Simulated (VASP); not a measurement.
# MgO (P6_3mc) in VASP: notebook

Runs on MgO. Level: PBE. Tasks: single point, relaxation of cell and atoms.

Program: VASP 6.6.1. These are calculated values, not measurements. Logs are shortened: lines on timing, memory, paths and dates and some standing lists are left out, and cuts for length are marked.

**1. The cell of the first run**

The structure is hexagonal, space group P6_3mc (No. 186). Conventional cell: a = 3.163 Å, b = 3.163 Å, c = 5.138 Å, α = 90.00°, β = 90.00°, γ = 120.00°. Mg (site symmetry 3m) has 4 O at 1.93 to 1.94 Å within 2.6 Å. Within 2.6 Å of O (site symmetry 3m) lie 4 Mg at 1.93 to 1.94 Å.

**2. Single point, PBE**

File INCAR:

```
PREC = Accurate
ENCUT = 600
EDIFF = 1E-6
ISMEAR = 0
SIGMA = 0.1
LREAL = F
LASPH = T
NELM = 120
ALGO = Normal
ISIF = 2
LWAVE = F
LCHARG = F
GGA = PE
NBANDS = 16
GGA_COMPAT = F
```

File KPOINTS:

```
regular mesh
0
Gamma
  6 6 4
```

File POSCAR:

```
MgO
1.0
    3.1632211500      0.0000000000      0.0000000000
   -1.5816105750      2.7394298737      0.0000000000
    0.0000000000      0.0000000000      5.1377299018
Mg O
2 2
Direct
    0.3333333333      0.6666666667      0.4986104478
    0.6666666667      0.3333333333     -0.0013895522
    0.3333333333      0.6666666667      0.8763895522
    0.6666666667      0.3333333333      0.3763895522
```

Potentials or basis: VASP PAW PBE potentials, release 64 (Mg, O).

Run with:

```bash
> cat potpaw_PBE.64/Mg/POTCAR potpaw_PBE.64/O/POTCAR > POTCAR
> mpirun -np 1 vasp_std > vasp.out
```

OUTCAR:

```text
PREC = Accurate
   ENCUT = 600
   EDIFF = 1E-6
   ISMEAR = 0
   LREAL = F
   LASPH = T
   NELM = 120
   ISIF = 2
   GGA = PE

 ion  position               nearest neighbor table
   1  0.333  0.667  0.499-   4 1.93   4 1.93   4 1.93   3 1.94   2 3.15   2 3.15   2 3.15   2 3.15
                             2 3.15   2 3.15
   2  0.667  0.333  0.999-   3 1.93   3 1.93   3 1.93   4 1.94   1 3.15   1 3.15   1 3.15   1 3.15
                             1 3.15   1 3.15
   3  0.333  0.667  0.876-   2 1.93   2 1.93   2 1.93   1 1.94
   4  0.667  0.333  0.376-   1 1.93   1 1.93   1 1.93   2 1.94

  LATTYP: Found a hexagonal cell.
 ALAT       =     3.1632211500
 C/A-ratio  =     1.6242082542

  Lattice vectors:

 A1 = (   3.1632211500,   0.0000000000,   0.0000000000)
 A2 = (  -1.5816105750,   2.7394298737,   0.0000000000)
 A3 = (   0.0000000000,   0.0000000000,   5.1377299018)

Analysis of symmetry for initial positions (statically):
=====================================================================
 Subroutine PRICEL returns:
 Original cell was already a primitive cell.

 Routine SETGRP: Setting up the symmetry group for a
 hexagonal supercell.

 Subroutine GETGRP returns: Found 12 space group operations
 (whereof  6 operations were pure point group operations)
 out of a pool of 24 trial point group operations.

The static configuration has the point symmetry C_3v.
 The point group associated with its full space group is C_6v.

Analysis of symmetry for dynamics (positions and initial velocities):
=====================================================================
 Subroutine PRICEL returns:
 Original cell was already a primitive cell.

 Routine SETGRP: Setting up the symmetry group for a
 hexagonal supercell.

 Subroutine GETGRP returns: Found 12 space group operations
 (whereof  6 operations were pure point group operations)
 out of a pool of 24 trial point group operations.

The dynamic configuration has the point symmetry C_3v.
 The point group associated with its full space group is C_6v.

 Subroutine INISYM returns: Found 12 space group operations
 (whereof  6 operations are pure point group operations),
 and found     1 'primitive' translations

----------------------------------------------------------------------------------------

                                     Primitive cell

  volume of cell :      44.5206

  direct lattice vectors                    reciprocal lattice vectors
     3.163221150  0.000000000  0.000000000     0.316133445  0.182519730  0.000000000
    -1.581610575  2.739429874  0.000000000     0.000000000  0.365039459  0.000000000
     0.000000000  0.000000000  5.137729902     0.000000000  0.000000000  0.194638492

  length of vectors
     3.163221150  3.163221150  5.137729902     0.365039459  0.365039459  0.194638492

  position of ions in fractional coordinates (direct lattice)
     0.333333333  0.666666667  0.498610448
     0.666666667  0.333333333  0.998610448
     0.333333333  0.666666667  0.876389552
     0.666666667  0.333333333  0.376389552

  ion indices of the primitive-cell ions
   primitive index   ion index
                 1           1
                 2           2
                 3           3
                 4           4

----------------------------------------------------------------------------------------

 KPOINTS: regular mesh

Automatic generation of k-mesh.
 Grid dimensions read from file:
 generate k-points for:    6    6    4

 Generating k-lattice:

  Cartesian coordinates                     Fractional coordinates (reciprocal lattice)
     0.052688908  0.030419955  0.000000000     0.166666667  0.000000000  0.000000000
     0.000000000  0.060839910  0.000000000     0.000000000  0.166666667  0.000000000
     0.000000000  0.000000000  0.048659623     0.000000000  0.000000000  0.250000000

  Length of vectors
     0.060839910  0.060839910  0.048659623

  Shift w.r.t. Gamma in fractional coordinates (k-lattice)
     0.000000000  0.000000000  0.000000000

 Subroutine IBZKPT returns following result:
 ===========================================

 Found     21 irreducible k-points:

 Following reciprocal coordinates:
            Coordinates               Weight
  0.000000  0.000000  0.000000      1.000000
  0.166667  0.000000  0.000000      6.000000
  0.333333  0.000000  0.000000      6.000000
  0.500000  0.000000  0.000000      3.000000
  0.166667  0.166667  0.000000      6.000000
  0.333333  0.166667  0.000000     12.000000
[... 13 lines left out ...]
  0.333333  0.166667  0.500000     12.000000
  0.333333  0.333333  0.500000      2.000000
   k-points           NKPTS =     21   k-points in BZ     NKDIM =     21   number of bands    NBANDS=     16
   number of dos      NEDOS =    301   number of ions     NIONS =      4
   total plane-waves  NPLWV =  32928
   dimension x,y,z NGX =    28 NGY =   28 NGZ =   42
   dimension x,y,z NGXF=    56 NGYF=   56 NGZF=   84
   ions per type =               2   2
   NGX,Y,Z   is equivalent  to a cutoff of  14.72, 14.72, 13.59 a.u.
   NGXF,Y,Z  is equivalent  to a cutoff of  29.43, 29.43, 27.18 a.u.
 SYSTEM =  unknown system
   PREC   = accura    normal or accurate (medium, high low for compatibility)
   ISTART =      0    job   : 0-new  1-cont  2-samecut
   ICHARG =      2    charge: 1-file 2-atom 10-const
   ISPIN  =      1    spin polarized calculation?
   LNONCOLLINEAR =      F non collinear calculations
   LSORBIT =      F    spin-orbit coupling
   LASPH  =      T    aspherical Exc in radial PAW
   ENCUT  =  600.0 eV  44.10 Ry    6.64 a.u.   6.32  6.32 10.26*2*pi/ulx,y,z
   NELM   =    120;   NELMIN=  2; NELMDL= -5     # of ELM steps
   EDIFF  = 0.1E-05   stopping-criterion for ELM
   LREAL  =      F    real-space projection
   EDIFFG = 0.1E-04   stopping-criterion for IOM
   NSW    =      0    number of steps for IOM
   IBRION =     -1    ionic relax: 0-MD 1-quasi-New 2-CG
   NFREE  =      0    steps in history (QN), initial steepest desc. (CG)
   ISIF   =      2    stress and relaxation
   ISYM   =      2    0-nonsym 1-usesym 2-fastsym
   POTIM  = 0.5000    time-step for ionic-motion
   TEBEG  =    0.0;   TEEND  =   0.0 temperature during run
   PSTRESS=    0.0 pullay stress
   NELECT =      16.0000    total number of electrons
   NUPDOWN=      -1.0000    fix difference up-down
   EMIN   =  10.00;   EMAX   =-10.00  energy-range for DOS
   EFERMI =   0.00;   METHOD = LEGACY
   ISMEAR =     0;   SIGMA  =   0.10  broadening in eV -4-tet -1-fermi 0-gaus
   EFERMI_NEDOS =   21; number of points for ismear=-14 and -15
   IALGO  =     38    algorithm
   IMIX   =      4    mixing-type and parameters
     AMIX     =   0.40;   BMIX     =  1.00
     AMIX_MAG =   1.60;   BMIX_MAG =  1.00
  volume/ion in A,a.u.               =      11.13        75.11
  Fermi-wavevector in a.u.,A,eV,Ry     =   1.163933  2.199514 18.432343  1.354739
  Thomas-Fermi vector in A             =   2.300477
   LORBIT       =      0    0 simple, 1 ext, 2 COOP (PROOUT), +10 PAW based schemes
   GGA     = PE    functional components
   LHFCALC =     F    Hartree Fock is set to
   AEXX    =    0.0000 exact exchange contribution
   IVDW    =     0    specifies the selected vdW correction
   LEPSILON=     F    determine dielectric tensor
   LRPA    =     F    only Hartree local field effects (RPA)
 non-spin polarized calculation
 Gauss-broadening in eV      SIGMA  =   0.10
  energy-cutoff  :      600.00
  volume of cell :       44.52
 maximum number of plane-waves:      1520
 NGX is ok and might be reduce to    28

 number of electron      16.0000005 magnetization

 Free energy of the ion-electron system (eV)
  ---------------------------------------------------
  ext. energy  EPLUGINS =         0.00000000
  ---------------------------------------------------
  free energy    TOTEN  =       -23.35881163 eV

  energy without entropy =      -23.35881163  energy(sigma->0) =      -23.35881163

 E-fermi :   1.6130     XC(G=0):  -9.9965

 val. band max:        1.1649431078   @ k =   0.0000   0.0000   0.0000
 cond. band min:       5.2633630021   @ k =   0.0000   0.0000   0.0000
 fundamental gap:      4.0984198944
 Fermi energy:         1.6130379790

 k-point     1 :       0.0000    0.0000    0.0000
  band No.  band energies     occupation
      1     -14.9821      2.00000
      2     -14.1986      2.00000
      3      -2.1202      2.00000
      4       0.9029      2.00000
      5       0.9029      2.00000
      6       1.1270      2.00000
[... 8 lines left out ...]
     15      19.1518      0.00000
     16      19.1518      0.00000

 k-point     2 :       0.1667    0.0000    0.0000
  band No.  band energies     occupation
      1     -14.8223      2.00000
      2     -14.1275      2.00000
      3      -1.8182      2.00000
      4       0.0833      2.00000
      5       0.4111      2.00000
      6       0.7299      2.00000
[... 8 lines left out ...]
     15      17.9828      0.00000
     16      18.3671      0.00000

 k-point     3 :       0.3333    0.0000    0.0000
  band No.  band energies     occupation
      1     -14.4584      2.00000
      2     -14.0069      2.00000
      3      -1.2664      2.00000
      4      -1.0342      2.00000
      5      -0.5404      2.00000
      6       0.4572      2.00000
[... 8 lines left out ...]
     15      16.6973      0.00000
     16      18.2973      0.00000

 k-point     4 :       0.5000    0.0000    0.0000
  band No.  band energies     occupation
      1     -14.2223      2.00000
      2     -13.9881      2.00000
      3      -1.7989      2.00000
      4      -0.9812      2.00000
      5      -0.3953      2.00000
      6       0.3375      2.00000
[... 8 lines left out ...]
     15      16.3562      0.00000
     16      18.6116      0.00000
[... 267 lines left out ...]
 k-point    19 :       0.1667    0.1667    0.5000
  band No.  band energies     occupation
      1     -14.2987      2.00000
      2     -14.2987      2.00000
      3      -1.2061      2.00000
      4      -1.2061      2.00000
      5       0.3719      2.00000
      6       0.3719      2.00000
[... 8 lines left out ...]
     15      17.2999      0.00000
     16      17.2999      0.00000

 k-point    20 :       0.3333    0.1667    0.5000
  band No.  band energies     occupation
      1     -14.1020      2.00000
      2     -14.1020      2.00000
      3      -1.5371      2.00000
      4      -1.5371      2.00000
      5      -0.0152      2.00000
      6      -0.0152      2.00000
[... 8 lines left out ...]
     15      17.3018      0.00000
     16      17.3018      0.00000

 k-point    21 :       0.3333    0.3333    0.5000
  band No.  band energies     occupation
      1     -14.0364      2.00000
      2     -14.0364      2.00000
      3      -1.1600      2.00000
      4      -1.1600      2.00000
      5      -0.7801      2.00000
      6      -0.7801      2.00000
[... 8 lines left out ...]
     15      17.5389      0.00000
     16      17.5389      0.00000

------------------------ aborting loop because EDIFF is reached ----------------------------------------

  FORCE on cell =-STRESS in cart. coord.  units (eV):
  Direction    XX          YY          ZZ          XY          YZ          ZX
  --------------------------------------------------------------------------------------
  -------------------------------------------------------------------------------------
  Total        3.9281925      3.9281925      2.6366053     -0.0000000     -0.0000000      0.0000000
  in kB      141.3651403    141.3651403     94.8843710     -0.0000000     -0.0000000      0.0000000
  external PRESSURE =     125.8715505 kB  Pullay stress =       0.0000000 kB

 VOLUME and BASIS-vectors are now :
 -----------------------------------------------------------------------------
  energy-cutoff  :      600.00
  volume of cell :       44.52
      direct lattice vectors                 reciprocal lattice vectors
     3.163221150  0.000000000  0.000000000     0.316133445  0.182519730  0.000000000
    -1.581610575  2.739429874  0.000000000     0.000000000  0.365039459  0.000000000
     0.000000000  0.000000000  5.137729902     0.000000000  0.000000000  0.194638492

 POSITION                                       TOTAL-FORCE (eV/Angst)
 -----------------------------------------------------------------------------------
     -0.00000      1.82629      2.56173        -0.000000     -0.000000     -0.083229
      1.58161      0.91314      5.13059        -0.000000      0.000000     -0.083229
     -0.00000      1.82629      4.50265         0.000000      0.000000      0.083229
      1.58161      0.91314      1.93379        -0.000000      0.000000      0.083229
 -----------------------------------------------------------------------------------
    total drift:                               -0.000000     -0.000000     -0.001068

  FREE ENERGIE OF THE ION-ELECTRON SYSTEM (eV)
  ---------------------------------------------------
  free  energy   TOTEN  =       -23.3588116303 eV

  energy  without entropy=      -23.3588116303  energy(sigma->0) =      -23.35881163
```

Run time: 17 s. Hardware: 1 thread of Intel Xeon Platinum 8259CL at 2.50GHz (Skylake/Cascade Lake), shared host; peak memory 0.17 GiB.

What came out:

```
Free energy            : -23.3588 eV
Pressure               : 12.6 GPa
Largest force          : 0.083 eV/Å
Band gap on the k mesh : 4.10 eV
```

Forces on the atoms (eV/Å):
```
Mg   0.000  0.000 -0.083
Mg   0.000  0.000 -0.083
O    0.000  0.000  0.083
O    0.000  0.000  0.083
```

Levels at points of the mesh, in eV from the valence-band top:
```csv
k point,band 6,band 7,band 8,band 9,band 10,band 11
"(0.00, 0.00, 0.00)",-0.04,-0.04,0.00,4.10,9.21,10.61
"(0.50, 0.00, 0.00)",-0.83,-0.66,-0.22,8.25,8.49,9.99
"(0.00, 0.00, 0.50)",-0.15,-0.15,-0.15,6.54,6.54,13.54
"(0.50, 0.00, 0.50)",-0.61,-0.54,-0.54,7.84,7.84,11.53
```

Caveat: the cell stands under pressure.

(Part 1 of 2 ends here.)
